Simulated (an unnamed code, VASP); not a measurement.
Two plane-wave programs on WS2

```xyz
3
Lattice="3.1835 0.0000 0.0000 -1.5918 2.7570 0.0000 0.0000 0.0000 16.9506" Properties=species:S:1:pos:R:3 pbc="T T T"
W     0.0000    0.0000    0.0000
S     0.0000    1.8380    1.5595
S     0.0000    1.8380   15.3911
```

Alike in both runs: task single point; functional PBE-based screened hybrid with a share of 0.2 of exact exchange and HFSCREEN = 0.2; k mesh 5 × 5 × 1; occupations fermi-dirac, width 0.05 eV; no spin polarisation.

|  | VASP | unnamed code |
| --- | --- | --- |
| version | VASP 6.6.1 | unnamed code |
| potentials or method | VASP PAW PBE potentials, release 64 (W_sv, S) | unnamed-code PAW |
| plane-wave cutoff (eV) | 520 | 420 |
| valence electrons in the cell | 26 | 26 |

```csv
,VASP,unnamed code,unnamed code less VASP
gap on the k mesh at the Fermi level (eV),2.68,2.68,-0.007
least direct gap on the mesh (eV),3.20,3.20,+0.001
rms of the force components (eV/Å),0.084,0.063,-0.0206
```

VASP's potentials were made for PBE, not for PBE-based screened hybrid. Atom by atom the forces differ by 0.021 eV/Å (rms over components).

The k mesh is coarse, so the values compare programs but aren't converged. Spin-orbit coupling is off throughout. Noted on the unnamed code's run: odd divisions of the mesh miss points on the zone boundary, where band edges often lie, so the gap on the mesh can be too wide.

How long it took:

- unnamed code: 19 s of wall time on 2 threads of an Arm Neoverse V1, started by `dft run input.yaml --threads 2 --pin off --max-ram 5632MiB --backend cpu --events-out ev --progress --plain --runs-dir out`.

Each run was timed once on a shared host, so it is rough. A run may also have computed things that aren't shown. The unnamed code was a development build.
